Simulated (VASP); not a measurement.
# NiO2 (R-3m) in VASP: further runs

NiO2 is run at these levels: r2SCAN; tasks: single point.

All numbers are computed with VASP 6.6.1; they aren't measurements. Logs are shortened: lines on timing, memory, paths and dates and some standing lists are left out, and cuts for length are marked.

### 1 The cell of the first run

It takes space group R-3m (No. 166, trigonal). The conventional cell has a = 2.772 Å, b = 2.772 Å, c = 14.886 Å, α = 90.00°, β = 90.00°, γ = 120.00°. Within 2.5 Å of Ni (site symmetry -3m) lie 6 O at 1.86 Å. O (site symmetry 3m) has 3 Ni at 1.86 Å and 3 O at 2.47 Å within 2.5 Å.

### 2 Single point, r2SCAN (11.00 Å³/atom)

File POSCAR:

```
NiO2
1.0
    1.3857810925      0.8000810868      4.9620506893
   -1.3857810925      0.8000810868      4.9620506893
    0.0000000000     -1.6001621736      4.9620506893
Ni O
1 2
Direct
    0.0000000000      0.0000000000      0.0000000000
    0.6034691195      0.6034691195      0.6034691195
    0.3965308805      0.3965308805      0.3965308805
```

File INCAR.step1:

```
SYSTEM = NiO2
PREC = Accurate
ENCUT = 770
ISMEAR = 0
SIGMA = 0.02
LREAL = .False.
LASPH = .True.
NELM = 120
NBANDS = 22
GGA = PE
ALGO = Normal
EDIFF = 1E-5
LWAVE = .True.
LCHARG = .False.
GGA_COMPAT = .False.
```

File INCAR.step2:

```
SYSTEM = NiO2
PREC = Accurate
ENCUT = 770
EDIFF = 1E-6
ISMEAR = 0
SIGMA = 0.02
LREAL = .False.
LASPH = .True.
NELM = 120
ALGO = Normal
ISIF = 2
LWAVE = .False.
LCHARG = .True.
METAGGA = R2SCAN
LMIXTAU = .True.
LELF = .True.
LVHAR = .True.
NBANDS = 22
ISTART = 1
GGA_COMPAT = .False.
```

File KPOINTS:

```
regular mesh
0
Gamma
  12 12 12
  0 0 0
```

Potentials or basis: VASP PAW PBE potentials, release 64 (Ni_sv_GW, O).

Launch:

```bash
$ cat potpaw_PBE.64/Ni_sv_GW/POTCAR potpaw_PBE.64/O/POTCAR > POTCAR
$ cp INCAR.step1 INCAR
$ mpirun -np 1 vasp_std > vasp.out
$ cp INCAR.step2 INCAR
$ mpirun -np 1 vasp_std > vasp.out
```

OUTCAR:

```text
SYSTEM = NiO2
   PREC = Accurate
   ENCUT = 770
   EDIFF = 1E-6
   ISMEAR = 0
   LREAL = .False.
   LASPH = .True.
   NELM = 120
   ISIF = 2
   METAGGA = R2SCAN
   ISTART = 1

 ion  position               nearest neighbor table
   1  0.000  0.000  0.000-   2 1.86   2 1.86   3 1.86   3 1.86   2 1.86   3 1.86
   2  0.603  0.603  0.603-   1 1.86   1 1.86   1 1.86
   3  0.397  0.397  0.397-   1 1.86   1 1.86   1 1.86

  LATTYP: Found a trigonal (rhomboedric) cell.
 ALAT       =     5.2136806600
 COS(alpha) =     0.8587038251

  Lattice vectors:

 A1 = (   1.3857810925,   0.8000810868,   4.9620506893)
 A2 = (  -1.3857810925,   0.8000810868,   4.9620506893)
 A3 = (   0.0000000000,  -1.6001621736,   4.9620506893)

Analysis of symmetry for initial positions (statically):
=====================================================================
 Subroutine PRICEL returns:
 Original cell was already a primitive cell.

 Routine SETGRP: Setting up the symmetry group for a
 trigonal (rhombohedral) supercell.

 Subroutine GETGRP returns: Found 12 space group operations
 (whereof 12 operations were pure point group operations)
 out of a pool of 12 trial point group operations.

The static configuration has the point symmetry D_3d.

Analysis of symmetry for dynamics (positions and initial velocities):
=====================================================================
 Subroutine PRICEL returns:
 Original cell was already a primitive cell.

 Routine SETGRP: Setting up the symmetry group for a
 trigonal (rhombohedral) supercell.

 Subroutine GETGRP returns: Found 12 space group operations
 (whereof 12 operations were pure point group operations)
 out of a pool of 12 trial point group operations.

The dynamic configuration has the point symmetry D_3d.

 Subroutine INISYM returns: Found 12 space group operations
 (whereof 12 operations are pure point group operations),
 and found     1 'primitive' translations

----------------------------------------------------------------------------------------

                                     Primitive cell

  volume of cell :      33.0097

  direct lattice vectors                    reciprocal lattice vectors
     1.385781093  0.800081087  4.962050689     0.360807347  0.208312219  0.067176527
    -1.385781093  0.800081087  4.962050689    -0.360807347  0.208312219  0.067176527
[... 85 lines left out ...]
   ENCUT  =  770.0 eV  56.59 Ry    7.52 a.u.  11.80 11.80 11.80*2*pi/ulx,y,z
   NELM   =    120;   NELMIN=  2; NELMDL=  0     # of ELM steps
   EDIFF  = 0.1E-05   stopping-criterion for ELM
   LREAL  =      F    real-space projection
   EDIFFG = 0.1E-04   stopping-criterion for IOM
   NSW    =      0    number of steps for IOM
   IBRION =     -1    ionic relax: 0-MD 1-quasi-New 2-CG
   NFREE  =      0    steps in history (QN), initial steepest desc. (CG)
   ISIF   =      2    stress and relaxation
   ISYM   =      2    0-nonsym 1-usesym 2-fastsym
   POTIM  = 0.5000    time-step for ionic-motion
   TEBEG  =    0.0;   TEEND  =   0.0 temperature during run
   PSTRESS=    0.0 pullay stress
   NELECT =      30.0000    total number of electrons
   NUPDOWN=      -1.0000    fix difference up-down
   EMIN   =  10.00;   EMAX   =-10.00  energy-range for DOS
   EFERMI =   0.00;   METHOD = LEGACY
   ISMEAR =     0;   SIGMA  =   0.02  broadening in eV -4-tet -1-fermi 0-gaus
   EFERMI_NEDOS =   21; number of points for ismear=-14 and -15
   IALGO  =     38    algorithm
   IMIX   =      4    mixing-type and parameters
     AMIX     =   0.40;   BMIX     =  1.00
     AMIX_MAG =   1.60;   BMIX_MAG =  1.00
  volume/ion in A,a.u.               =      11.00        74.25
  Fermi-wavevector in a.u.,A,eV,Ry     =   1.585751  2.996634 34.213278  2.514605
  Thomas-Fermi vector in A             =   2.685167
   LORBIT       =      0    0 simple, 1 ext, 2 COOP (PROOUT), +10 PAW based schemes
   METAGGA = R2SCAN    functional components
   LHFCALC =     F    Hartree Fock is set to
   AEXX    =    0.0000 exact exchange contribution
   IVDW    =     0    specifies the selected vdW correction
   LEPSILON=     F    determine dielectric tensor
   LRPA    =     F    only Hartree local field effects (RPA)
 non-spin polarized calculation
 Gauss-broadening in eV      SIGMA  =   0.02
  energy-cutoff  :      770.00
  volume of cell :       33.01
 maximum number of plane-waves:      1637
   NGX = 23   NGY = 23   NGZ = 23

 number of electron      29.9999995 magnetization

 Free energy of the ion-electron system (eV)
  ---------------------------------------------------
  ext. energy  EPLUGINS =         0.00000000
  ---------------------------------------------------
  free energy    TOTEN  =       -27.54962205 eV

  energy without entropy =      -27.54962205  energy(sigma->0) =      -27.54962205

 E-fermi :   1.1536     XC(G=0): -11.2336

 val. band max:        1.0073467322   @ k =  -0.4167   0.5000   0.4167
 cond. band min:       2.5583643200   @ k =   0.4167   0.4167   0.1667
 fundamental gap:      1.5510175878
 Fermi energy:         1.1536084878

 k-point     1 :       0.0000    0.0000    0.0000
  band No.  band energies     occupation
      1    -106.8209      2.00000
      2     -65.7718      2.00000
      3     -65.7718      2.00000
      4     -65.5284      2.00000
      5     -19.5324      2.00000
      6     -17.0919      2.00000
[... 589 lines left out ...]
     21      19.0207      0.00000
     22      19.3019      0.00000

 [... further k-points ...]

------------------------ aborting loop because EDIFF is reached ----------------------------------------

  FORCE on cell =-STRESS in cart. coord.  units (eV):
  Direction    XX          YY          ZZ          XY          YZ          ZX
  --------------------------------------------------------------------------------------
  -------------------------------------------------------------------------------------
  Total        0.2912842      0.2912842      0.1268909      0.0000000     -0.0000000      0.0000000
  in kB       14.1379477     14.1379477      6.1588564      0.0000000     -0.0000000      0.0000000
  external PRESSURE =      11.4782506 kB  Pullay stress =       0.0000000 kB

 VOLUME and BASIS-vectors are now :
 -----------------------------------------------------------------------------
  energy-cutoff  :      770.00
  volume of cell :       33.01
      direct lattice vectors                 reciprocal lattice vectors
     1.385781093  0.800081087  4.962050689     0.360807347  0.208312219  0.067176527
    -1.385781093  0.800081087  4.962050689    -0.360807347  0.208312219  0.067176527
     0.000000000 -1.600162174  4.962050689     0.000000000 -0.416624438  0.067176527

 POSITION                                       TOTAL-FORCE (eV/Angst)
 -----------------------------------------------------------------------------------
      0.00000      0.00000      0.00000         0.000000      0.000000     -0.000000
      0.00000      0.00000      8.98333         0.000000     -0.000000     -0.063446
      0.00000      0.00000      5.90282         0.000000     -0.000000      0.063446
 -----------------------------------------------------------------------------------
    total drift:                                0.000000      0.000000     -0.000000

  FREE ENERGIE OF THE ION-ELECTRON SYSTEM (eV)
  ---------------------------------------------------
  free  energy   TOTEN  =       -27.5496220526 eV

  energy  without entropy=      -27.5496220526  energy(sigma->0) =      -27.54962205
```

It took 27 min on 1 thread of Intel Xeon Platinum 8488C (Sapphire Rapids), shared host; peak memory 0.58 GiB.

What came out:

| Property | Result |
| --- | --- |
| Free energy | -27.5496 eV |
| Pressure | 1.1 GPa |
| Largest force | 0.063 eV/Å |
| Band gap on the k mesh | 1.55 eV (least direct gap 1.76 eV) |

Forces in eV/Å, atoms in the order of the input:
```
Ni   0.000  0.000  0.000
O    0.000  0.000 -0.063
O    0.000  0.000  0.063
```

Levels at points of the mesh, in eV from the valence-band top:
```csv
k point,band 12,band 13,band 14,band 15,band 16,band 17,band 18,band 19
"(0.00, 0.00, 0.00)",-0.86,-0.86,-0.74,-0.41,2.85,2.85,8.53,12.47
"(0.50, 0.00, 0.00)",-1.97,-1.84,-1.72,-1.07,2.26,2.71,13.16,13.58
"(0.50, 0.50, 0.00)",-1.97,-1.76,-1.50,-1.13,2.04,2.74,13.49,14.17
"(0.50, 0.50, 0.50)",-1.65,-0.83,-0.83,-0.11,2.82,2.82,10.42,10.92
```

Caveat: the PAW data sets were made with another functional, which shifts forces and pressure a little; the run has no spin polarisation.

### 3 Single point, r2SCAN

This run uses another cell than the first one, of 11.34 Å³/atom.

File POSCAR:

```
NiO2
1.0
    1.3868755767      0.8007129875      5.1074453104
   -1.3868755767      0.8007129875      5.1074453104
    0.0000000000     -1.6014259751      5.1074453104
Ni O
1 2
Direct
    0.0000000000      0.0000000000      0.0000000000
    0.6052842837      0.6052842837      0.6052842837
    0.3947157163      0.3947157163      0.3947157163
```

File INCAR.step1:

```
PREC = Accurate
ENCUT = 770
ISMEAR = 0
SIGMA = 0.02
LREAL = F
LASPH = T
NELM = 120
NBANDS = 22
GGA = PE
ALGO = Normal
EDIFF = 1E-5
LWAVE = T
LCHARG = F
GGA_COMPAT = F
```

File INCAR.step2:

```
PREC = Accurate
ENCUT = 770
EDIFF = 1E-6
ISMEAR = 0
SIGMA = 0.02
LREAL = F
LASPH = T
NELM = 120
ALGO = Normal
ISIF = 2
LWAVE = F
LCHARG = F
METAGGA = R2SCAN
LMIXTAU = T
NBANDS = 22
ISTART = 1
GGA_COMPAT = F
```

File KPOINTS:

```
Automatic mesh
0
Gamma
  12 12 12
```

Potentials or basis: VASP PAW PBE potentials, release 64 (Ni_sv_GW, O).

Launch:

```bash
$ cat potpaw_PBE.64/Ni_sv_GW/POTCAR potpaw_PBE.64/O/POTCAR > POTCAR
$ cp INCAR.step1 INCAR
$ mpirun -np 1 vasp_std > vasp.out
$ cp INCAR.step2 INCAR
$ mpirun -np 1 vasp_std > vasp.out
```

Run time: 20 min. Hardware: 1 thread of Intel Xeon 6975P-C (Granite Rapids), shared host; peak memory 0.57 GiB.

The run converged. Its results:

| Item | Value |
| --- | --- |
| Free energy | -27.5511 eV |
| Pressure | 0.6 GPa |
| Largest force | 0.060 eV/Å |
| Band gap on the k mesh | 1.60 eV (least direct gap 1.82 eV) |

Forces in eV/Å, atoms in the order of the input:
```
Ni   0.000  0.000  0.000
O    0.000  0.000 -0.060
O    0.000  0.000  0.060
```

Stress tensor (GPa, compression positive):
```
0.90 0.00 0.00
0.00 0.90 0.00
0.00 0.00 0.10
```

Levels at points of the mesh, in eV from the valence-band top:
```csv
k point,band 12,band 13,band 14,band 15,band 16,band 17,band 18,band 19
"(0.00, 0.00, 0.00)",-0.82,-0.82,-0.80,-0.35,2.87,2.87,8.47,12.42
"(0.50, 0.00, 0.00)",-1.93,-1.76,-1.69,-1.04,2.26,2.74,13.19,13.57
"(0.50, 0.50, 0.00)",-1.93,-1.72,-1.50,-1.09,2.09,2.77,13.47,14.19
"(0.50, 0.50, 0.50)",-1.53,-0.80,-0.80,-0.11,2.85,2.85,10.25,10.82
```

Caveat: the PAW data sets were made with another functional, which shifts forces and pressure a little; the run has no spin polarisation. Spin polarisation is off, so any magnetic state and its effect on volume and gap are missing.

### 4 Single point, r2SCAN (10.66 Å³/atom)

This run uses another cell than the first one, of 10.66 Å³/atom.

File POSCAR:

```
NiO2
1.0
    1.3837612149      0.7989149099      4.8226336428
   -1.3837612149      0.7989149099      4.8226336428
    0.0000000000     -1.5978298199      4.8226336428
Ni O
1 2
Direct
    0.0000000000      0.0000000000      0.0000000000
    0.6015829766      0.6015829766      0.6015829766
    0.3984170234      0.3984170234      0.3984170234
```

File INCAR.step1:

```
PREC = Accurate
ENCUT = 770
ISMEAR = 0
SIGMA = 0.02
LREAL = False
LASPH = True
NELM = 120
NBANDS = 22
GGA = PE
ALGO = Normal
EDIFF = 1E-5
LWAVE = True
LCHARG = False
GGA_COMPAT = False
```

File INCAR.step2:

```
PREC = Accurate
ENCUT = 770
EDIFF = 1E-6
ISMEAR = 0
SIGMA = 0.02
LREAL = False
LASPH = True
NELM = 120
ALGO = Normal
ISIF = 2
LWAVE = False
LCHARG = False
METAGGA = R2SCAN
LMIXTAU = True
NBANDS = 22
ISTART = 1
GGA_COMPAT = False
```

File KPOINTS:

```
regular mesh
0
Gamma
  12 12 12
```

Potentials or basis: VASP PAW PBE potentials, release 64 (Ni_sv_GW, O).

Launch:

```bash
$ cat potpaw_PBE.64/Ni_sv_GW/POTCAR potpaw_PBE.64/O/POTCAR > POTCAR
$ cp INCAR.step1 INCAR
$ mpirun -np 1 vasp_std > vasp.out
$ cp INCAR.step2 INCAR
$ mpirun -np 1 vasp_std > vasp.out
```

OUTCAR:

```text
PREC = Accurate
   ENCUT = 770
   EDIFF = 1E-6
   ISMEAR = 0
   LREAL = False
   LASPH = True
   NELM = 120
   ISIF = 2
   METAGGA = R2SCAN
   ISTART = 1

 ion  position               nearest neighbor table
   1  0.000  0.000  0.000-   2 1.85   2 1.85   3 1.85   3 1.85   2 1.85   3 1.85
   2  0.602  0.602  0.602-   1 1.85   1 1.85   1 1.85
   3  0.398  0.398  0.398-   1 1.85   1 1.85   1 1.85

  LATTYP: Found a trigonal (rhomboedric) cell.
[... 796 lines left out ...]

  FORCE on cell =-STRESS in cart. coord.  units (eV):
  Direction    XX          YY          ZZ          XY          YZ          ZX
  --------------------------------------------------------------------------------------
  -------------------------------------------------------------------------------------
  Total        0.4552828      0.4552828      0.2879852      0.0000000     -0.0000000      0.0000000
  in kB       22.8031399     22.8031399     14.4239294      0.0000000     -0.0000000      0.0000000
  external PRESSURE =      20.0100697 kB  Pullay stress =       0.0000000 kB

 VOLUME and BASIS-vectors are now :
 -----------------------------------------------------------------------------
  energy-cutoff  :      770.00
  volume of cell :       31.99
      direct lattice vectors                 reciprocal lattice vectors
     1.383761215  0.798914910  4.822633643     0.361334018  0.208616293  0.069118527
    -1.383761215  0.798914910  4.822633643    -0.361334018  0.208616293  0.069118527
     0.000000000 -1.597829820  4.822633643     0.000000000 -0.417232585  0.069118527

 POSITION                                       TOTAL-FORCE (eV/Angst)
 -----------------------------------------------------------------------------------
      0.00000      0.00000      0.00000         0.000000     -0.000000     -0.000000
      0.00000     -0.00000      8.70364        -0.000000      0.000000     -0.059858
      0.00000     -0.00000      5.76426        -0.000000     -0.000000      0.059858
 -----------------------------------------------------------------------------------
    total drift:                               -0.000000     -0.000000     -0.000000

  FREE ENERGIE OF THE ION-ELECTRON SYSTEM (eV)
  ---------------------------------------------------
  free  energy   TOTEN  =       -27.5432675934 eV

  energy  without entropy=      -27.5432675934  energy(sigma->0) =      -27.54326759
```

OUTCAR.step1:

```text
PREC = Accurate
   ENCUT = 770
   ISMEAR = 0
   LREAL = False
   LASPH = True
[... 826 lines left out ...]
      0.00000      0.00000      0.00000         0.000000      0.000000     -0.000000
      0.00000     -0.00000      8.70364        -0.000000      0.000000     -0.461673
      0.00000     -0.00000      5.76426        -0.000000     -0.000000      0.461673
 -----------------------------------------------------------------------------------
    total drift:                               -0.000000     -0.000000     -0.000000

  FREE ENERGIE OF THE ION-ELECTRON SYSTEM (eV)
  ---------------------------------------------------
  free  energy   TOTEN  =       -18.4536111131 eV

  energy  without entropy=      -18.4536111131  energy(sigma->0) =      -18.45361111
```

Wall time 57 min (1 thread of Intel Xeon Platinum 8259CL at 2.50GHz (Skylake/Cascade Lake), shared host); peak memory 0.56 GiB.

Results:

* Free energy: -27.5433 eV
* Pressure: 2.0 GPa
* Largest force: 0.060 eV/Å
* Band gap on the k mesh: 1.50 eV (least direct gap 1.70 eV)

Forces in eV/Å, atoms in the order of the input:
```
Ni   0.000  0.000  0.000
O    0.000  0.000 -0.060
O    0.000  0.000  0.060
```

Stress tensor (GPa, compression positive):
```
2.28 0.00 0.00
0.00 2.28 0.00
0.00 0.00 1.44
```

Caveat: the PAW data sets were made with another functional, which shifts forces and pressure a little; the run has no spin polarisation. Spin polarisation is off, so any magnetic state and its effect on volume and gap are missing.

### 5 Single point, r2SCAN (11.68 Å³/atom)

This run uses another cell than the first one, of 11.68 Å³/atom.

File POSCAR:

```
NiO2
1.0
    1.3872051540      0.8009032690      5.2581692689
   -1.3872051540      0.8009032690      5.2581692689
    0.0000000000     -1.6018065381      5.2581692689
Ni O
1 2
Direct
    0.0000000000      0.0000000000      0.0000000000
    0.6070238751      0.6070238751      0.6070238751
    0.3929761249      0.3929761249      0.3929761249
```

File INCAR.step1:

```
SYSTEM = NiO2
  ALGO = Normal
  EDIFF = 1E-5
  ENCUT = 770
  GGA = PE
  GGA_COMPAT = .False.
  ISMEAR = 0
  LASPH = .True.
  LCHARG = .False.
  LREAL = .False.
  LWAVE = .True.
  NBANDS = 22
  NELM = 120
  PREC = Accurate
  SIGMA = 0.02
```

File INCAR.step2:

```
SYSTEM = NiO2
  ALGO = Normal
  EDIFF = 1E-6
  ENCUT = 770
  GGA_COMPAT = .False.
  ISIF = 2
  ISMEAR = 0
  ISTART = 1
  LASPH = .True.
  LCHARG = .False.
  LMIXTAU = .True.
  LREAL = .False.
  LWAVE = .False.
  METAGGA = R2SCAN
  NBANDS = 22
  NELM = 120
  PREC = Accurate
  SIGMA = 0.02
```

File KPOINTS:

```
k-points
0
Gamma
  12 12 12
  0 0 0
```

Launch:

```bash
$ cat potpaw_PBE.64/Ni_sv_GW/POTCAR potpaw_PBE.64/O/POTCAR > POTCAR
$ cp INCAR.step1 INCAR
$ mpirun -np 1 vasp_std > vasp.out
$ cp INCAR.step2 INCAR
$ mpirun -np 1 vasp_std > vasp.out
```

Run time: 41 min. Hardware: 1 thread of Intel Xeon Platinum 8559C (Emerald Rapids), shared host; peak memory 0.62 GiB.

Results (log left out):

```
Free energy            : -27.5508 eV
Pressure               : 0.4 GPa
Largest force          : 0.052 eV/Å
Band gap on the k mesh : 1.64 eV (least direct gap 1.86 eV)
```

Forces on the atoms (eV/Å):
```
Ni   0.000  0.000  0.000
O    0.000  0.000 -0.052
O    0.000  0.000  0.052
```

Stress tensor (GPa, compression positive):
```
 0.70  0.00  0.00
 0.00  0.70  0.00
 0.00  0.00 -0.21
```

Levels at points of the mesh, in eV from the valence-band top:
| k point | band 13 | band 14 | band 15 | band 16 | band 17 | band 18 |
| --- | --- | --- | --- | --- | --- | --- |
| (0.00, 0.00, 0.00) | -0.79 | -0.79 | -0.30 | 2.89 | 2.89 | 8.41 |
| (0.50, 0.00, 0.00) | -1.70 | -1.67 | -1.02 | 2.26 | 2.77 | 13.22 |
| (0.50, 0.50, 0.00) | -1.69 | -1.51 | -1.06 | 2.13 | 2.79 | 13.47 |
| (0.50, 0.50, 0.50) | -0.78 | -0.78 | -0.11 | 2.88 | 2.88 | 10.07 |

Caveat: the PAW data sets were made with another functional, which shifts forces and pressure a little; the run has no spin polarisation.

### 6 The runs side by side

| cell | gap on the mesh (eV) | pressure (GPa) | largest force (eV/Å) |
| --- | --- | --- | --- |
| a = 5.214 Å, angles 30.8°, 3 atoms, atomic positions A | 1.55 | 1.1 | 0.06 |
| a = 5.353 Å, angles 30.0°, 3 atoms, atomic positions B | 1.60 | 0.6 | 0.06 |
| a = 5.080 Å, angles 31.6°, 3 atoms, atomic positions C | 1.50 | 2.0 | 0.06 |
| a = 5.497 Å, angles 29.2°, 3 atoms, atomic positions D | 1.64 | 0.4 | 0.05 |

Alike in all rows: task single point; level r2SCAN; potentials or basis VASP PAW PBE potentials, release 64 (Ni_sv_GW, O); no spin polarisation; k mesh 12 × 12 × 12; cutoff (eV) 770; smearing gaussian 0.02 eV.

Caveats: the PAW data sets were made with another functional, which shifts forces and pressure a little; the run has no spin polarisation.

Total energies depend on the potentials used, so only differences within one code and one set of settings carry meaning.
